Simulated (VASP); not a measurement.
# Cd (P6_3/mmc) in VASP: electric field gradients with PBE

Aim: the electric field gradients of Cd with PBE.

Everything below comes from runs of VASP 6.6.1. Logs are shortened: lines on timing, memory, paths and dates and some standing lists are left out, and cuts for length are marked.

### Step 1. The cell of the first run

Symmetry: P6_3/mmc, No. 194, hexagonal system. Conventional cell: a = 3.037 Å, b = 3.037 Å, c = 5.733 Å, α = 90.00°, β = 90.00°, γ = 120.00°. Cd (site symmetry -6m2) has 12 Cd at 3.04 to 3.36 Å within 4.0 Å.

### Step 2. Electric field gradients, PBE

INCAR reads:

```
SYSTEM = Cd
PREC = Accurate ; ENCUT = 400
EDIFF = 1E-8 ; ISMEAR = -1
SIGMA = 0.15 ; LREAL = .FALSE.
LASPH = .TRUE. ; NELM = 120
ALGO = Normal ; ISIF = 2
LWAVE = .FALSE. ; LCHARG = .FALSE.
GGA = PE ; LEFG = .TRUE.
NBANDS = 19 ; GGA_COMPAT = .FALSE.
```

KPOINTS reads:

```
Automatic mesh
0
G
  18 18 8
  0 0 0
```

POSCAR reads:

```
Cd
1.0
    3.0371246299      0.0000000000      0.0000000000
   -1.5185623150      2.6302270840      0.0000000000
    0.0000000000      0.0000000000      5.7330349886
Cd
2
Direct
    0.3333333333      0.6666666667      0.2500000000
    0.6666666667      0.3333333333      0.7500000000
```

Potentials or basis: VASP PAW PBE potentials, release 64 (Cd).

Started as:

```bash
cat potpaw_PBE.64/Cd/POTCAR > POTCAR
mpirun -np 1 vasp_std > vasp.out
```

OUTCAR:

```text
SYSTEM = Cd
   PREC = Accurate
   ENCUT = 400
   EDIFF = 1E-8
   ISMEAR = -1
   LREAL = .FALSE.
   LASPH = .TRUE.
   NELM = 120
   ISIF = 2
   GGA = PE

 ion  position               nearest neighbor table
   1  0.333  0.667  0.250-   2 3.36   2 3.36   2 3.36   2 3.36   2 3.36   2 3.36
   2  0.667  0.333  0.750-   1 3.36   1 3.36   1 3.36   1 3.36   1 3.36   1 3.36

  LATTYP: Found a hexagonal cell.
 ALAT       =     3.0371246299
 C/A-ratio  =     1.8876521998

  Lattice vectors:

 A1 = (   3.0371246299,   0.0000000000,   0.0000000000)
 A2 = (  -1.5185623150,   2.6302270840,   0.0000000000)
 A3 = (   0.0000000000,   0.0000000000,   5.7330349886)

Analysis of symmetry for initial positions (statically):
=====================================================================
 Subroutine PRICEL returns:
 Original cell was already a primitive cell.

 Routine SETGRP: Setting up the symmetry group for a
 hexagonal supercell.

 Subroutine GETGRP returns: Found 24 space group operations
 (whereof 12 operations were pure point group operations)
 out of a pool of 24 trial point group operations.

The static configuration has the point symmetry D_3d.
 The point group associated with its full space group is D_6h.

Analysis of symmetry for dynamics (positions and initial velocities):
=====================================================================
 Subroutine PRICEL returns:
 Original cell was already a primitive cell.

 Routine SETGRP: Setting up the symmetry group for a
 hexagonal supercell.

 Subroutine GETGRP returns: Found 24 space group operations
 (whereof 12 operations were pure point group operations)
 out of a pool of 24 trial point group operations.

The dynamic configuration has the point symmetry D_3d.
 The point group associated with its full space group is D_6h.

 Subroutine INISYM returns: Found 24 space group operations
 (whereof 12 operations are pure point group operations),
 and found     1 'primitive' translations

----------------------------------------------------------------------------------------

                                     Primitive cell

  volume of cell :      45.7974

  direct lattice vectors                    reciprocal lattice vectors
     3.037124630  0.000000000  0.000000000     0.329258796  0.190097655  0.000000000
    -1.518562315  2.630227084  0.000000000     0.000000000  0.380195309  0.000000000
     0.000000000  0.000000000  5.733034989     0.000000000  0.000000000  0.174427681

  length of vectors
     3.037124630  3.037124630  5.733034989     0.380195309  0.380195309  0.174427681

  position of ions in fractional coordinates (direct lattice)
     0.333333333  0.666666667  0.250000000
     0.666666667  0.333333333  0.750000000

  ion indices of the primitive-cell ions
   primitive index   ion index
                 1           1
                 2           2

----------------------------------------------------------------------------------------

 KPOINTS: Automatic mesh

Automatic generation of k-mesh.
 Grid dimensions read from file:
 generate k-points for:   18   18    8

 Generating k-lattice:

  Cartesian coordinates                     Fractional coordinates (reciprocal lattice)
     0.018292155  0.010560981  0.000000000     0.055555556 -0.000000000  0.000000000
     0.000000000  0.021121962  0.000000000     0.000000000  0.055555556  0.000000000
     0.000000000  0.000000000  0.021803460     0.000000000  0.000000000  0.125000000

  Length of vectors
     0.021121962  0.021121962  0.021803460

  Shift w.r.t. Gamma in fractional coordinates (k-lattice)
     0.000000000  0.000000000  0.000000000

 Subroutine IBZKPT returns following result:
 ===========================================

 Found    185 irreducible k-points:

 Following reciprocal coordinates:
            Coordinates               Weight
  0.000000  0.000000  0.000000      1.000000
  0.055556  0.000000  0.000000      6.000000
  0.111111  0.000000  0.000000      6.000000
  0.166667  0.000000  0.000000      6.000000
  0.222222  0.000000  0.000000      6.000000
  0.277778  0.000000  0.000000      6.000000
[... 16 lines left out ...]
  0.333333  0.111111  0.000000     12.000000
  0.388889  0.111111  0.000000     12.000000
 [... further k-points ...]
   k-points           NKPTS =    185   k-points in BZ     NKDIM =    185   number of bands    NBANDS=     19
   number of dos      NEDOS =    301   number of ions     NIONS =      2
   total plane-waves  NPLWV =  16000
   dimension x,y,z NGX =    20 NGY =   20 NGZ =   40
   dimension x,y,z NGXF=    40 NGYF=   40 NGZF=   80
   ions per type =               2
   NGX,Y,Z   is equivalent  to a cutoff of  10.95, 10.95, 11.60 a.u.
   NGXF,Y,Z  is equivalent  to a cutoff of  21.90, 21.90, 23.20 a.u.
 SYSTEM =  Cd
   PREC   = accura    normal or accurate (medium, high low for compatibility)
   ISTART =      0    job   : 0-new  1-cont  2-samecut
   ICHARG =      2    charge: 1-file 2-atom 10-const
   ISPIN  =      1    spin polarized calculation?
   LNONCOLLINEAR =      F non collinear calculations
   LSORBIT =      F    spin-orbit coupling
   LASPH  =      T    aspherical Exc in radial PAW
   ENCUT  =  400.0 eV  29.40 Ry    5.42 a.u.   4.95  4.95  9.35*2*pi/ulx,y,z
   NELM   =    120;   NELMIN=  2; NELMDL= -5     # of ELM steps
   EDIFF  = 0.1E-07   stopping-criterion for ELM
   LREAL  =      F    real-space projection
   EDIFFG = 0.1E-06   stopping-criterion for IOM
   NSW    =      0    number of steps for IOM
   IBRION =     -1    ionic relax: 0-MD 1-quasi-New 2-CG
   NFREE  =      0    steps in history (QN), initial steepest desc. (CG)
   ISIF   =      2    stress and relaxation
   ISYM   =      2    0-nonsym 1-usesym 2-fastsym
   POTIM  = 0.5000    time-step for ionic-motion
   TEBEG  =    0.0;   TEEND  =   0.0 temperature during run
   PSTRESS=    0.0 pullay stress
   NELECT =      24.0000    total number of electrons
   NUPDOWN=      -1.0000    fix difference up-down
   EMIN   =  10.00;   EMAX   =-10.00  energy-range for DOS
   EFERMI =   0.00;   METHOD = LEGACY
   ISMEAR =    -1;   SIGMA  =   0.15  broadening in eV -4-tet -1-fermi 0-gaus
   EFERMI_NEDOS =   21; number of points for ismear=-14 and -15
   IALGO  =     38    algorithm
   IMIX   =      4    mixing-type and parameters
     AMIX     =   0.40;   BMIX     =  1.00
     AMIX_MAG =   1.60;   BMIX_MAG =  1.00
  volume/ion in A,a.u.               =      22.90       154.53
  Fermi-wavevector in a.u.,A,eV,Ry     =   1.319872  2.494196 23.702188  1.742062
  Thomas-Fermi vector in A             =   2.449739
   LORBIT       =      0    0 simple, 1 ext, 2 COOP (PROOUT), +10 PAW based schemes
   GGA     = PE    functional components
   LHFCALC =     F    Hartree Fock is set to
   AEXX    =    0.0000 exact exchange contribution
   IVDW    =     0    specifies the selected vdW correction
   LEPSILON=     F    determine dielectric tensor
   LRPA    =     F    only Hartree local field effects (RPA)
 non-spin polarized calculation
  energy-cutoff  :      400.00
  volume of cell :       45.80
 maximum number of plane-waves:       864
 NGX is ok and might be reduce to    20

 number of electron      23.9999981 magnetization

 Free energy of the ion-electron system (eV)
  ---------------------------------------------------
  ext. energy  EPLUGINS =         0.00000000
  ---------------------------------------------------
  free energy    TOTEN  =        -1.51370200 eV

  energy without entropy =       -1.46930240  energy(sigma->0) =       -1.49150220

 E-fermi :   2.5948     XC(G=0): -10.7226

 val. band max:        2.5906555616   @ k =   0.1667   0.1111   0.1250
 cond. band min:       2.6070106660   @ k =   0.3333   0.2778   0.5000
 fundamental gap:      0.0163551044
 Fermi energy:         2.5948006966

 k-point     1 :       0.0000    0.0000    0.0000
  band No.  band energies     occupation
      1      -7.0838      2.00000
      2      -6.8572      2.00000
      3      -6.5471      2.00000
      4      -6.5471      2.00000
      5      -6.5032      2.00000
      6      -6.5032      2.00000
[... 11 lines left out ...]
     18      16.8462      0.00000
     19      17.9573      0.00000

 k-point     2 :       0.0556    0.0000    0.0000
  band No.  band energies     occupation
      1      -7.0552      2.00000
      2      -6.8333      2.00000
      3      -6.5569      2.00000
      4      -6.5214      2.00000
      5      -6.5127      2.00000
      6      -6.4783      2.00000
[... 476 lines left out ...]
 k-point    24 :       0.3889    0.1111    0.0000
  band No.  band energies     occupation
      1      -7.0994      2.00000
      2      -6.9133      2.00000
      3      -6.8583      2.00000
      4      -6.4716      2.00000
      5      -6.3539      2.00000
      6      -6.2532      2.00000
[... 11 lines left out ...]
     18      13.0367      0.00000
     19      14.0661      0.00000

 [... further k-points ...]
[... 5 lines left out ...]
  --------------------------------------------------------------------------------------
  -------------------------------------------------------------------------------------
  Total       -0.1574129     -0.1574129     -0.2054313      0.0000000     -0.0000000      0.0000000
  in kB       -5.5069423     -5.5069423     -7.1868206      0.0000000     -0.0000000      0.0000000
  external PRESSURE =      -6.0669017 kB  Pullay stress =       0.0000000 kB

 VOLUME and BASIS-vectors are now :
 -----------------------------------------------------------------------------
  energy-cutoff  :      400.00
  volume of cell :       45.80
      direct lattice vectors                 reciprocal lattice vectors
     3.037124630  0.000000000  0.000000000     0.329258796  0.190097655  0.000000000
    -1.518562315  2.630227084  0.000000000     0.000000000  0.380195309  0.000000000
     0.000000000  0.000000000  5.733034989     0.000000000  0.000000000  0.174427681

 POSITION                                       TOTAL-FORCE (eV/Angst)
 -----------------------------------------------------------------------------------
     -0.00000      1.75348      1.43326        -0.000000     -0.000000     -0.000000
      1.51856      0.87674      4.29978         0.000000      0.000000      0.000000
 -----------------------------------------------------------------------------------
    total drift:                               -0.000000      0.000000      0.000000

  FREE ENERGIE OF THE ION-ELECTRON SYSTEM (eV)
  ---------------------------------------------------
  free  energy   TOTEN  =        -1.5137019966 eV

  energy  without entropy=       -1.4693024048  energy(sigma->0) =       -1.49150220

 Electric field gradients (V/A^2)
---------------------------------------------------------------------
 ion       V_xx      V_yy      V_zz      V_xy      V_xz      V_yz
---------------------------------------------------------------------
   1     -35.283   -35.278    70.561     0.004     0.000    -0.000
   2     -35.283   -35.278    70.561     0.004    -0.000     0.000
---------------------------------------------------------------------

 Electric field gradients after diagonalization (V/A^2)
 (convention: |V_zz| > |V_xx| > |V_yy|)
----------------------------------------------------------------------
 ion       V_xx      V_yy      V_zz     asymmetry (V_yy - V_xx)/ V_zz
----------------------------------------------------------------------
   1     -35.285   -35.276    70.561       0.000
   2     -35.285   -35.276    70.561       0.000
----------------------------------------------------------------------

           NMR quadrupolar parameters

 Cq : quadrupolar parameter    Cq=e*Q*V_zz/h
 eta: asymmetry parameters     (V_yy - V_xx)/ V_zz
 Q  : nuclear electric quadrupole moment in mb (millibarn)
----------------------------------------------------------------------
 ion       Cq(MHz)       eta       Q (mb)
----------------------------------------------------------------------
   1       0.171       0.000       1.000
   2       0.171       0.000       1.000
----------------------------------------------------------------------
```

It took 59 s on 1 thread of Intel Xeon 8481C, shared host; peak memory 0.21 GiB.

Results:

- Free energy: -1.5137 eV
- Pressure: -0.6 GPa
- Band gap on the k mesh: zero (bands 12 and 13 overlap by 4.22 eV)
- Largest electric field gradient by atom: Cd +70.6 V/Å²

Electric field gradients, principal values (V/Å²):
```tsv
atom	least	middle	greatest (by size)
1 Cd	-35.276	-35.285	70.561
2 Cd	-35.276	-35.285	70.561
```

Caveat: without QUAD_EFG the Cq values of the log hold for a quadrupole moment of 1 mb, not for the nuclei.
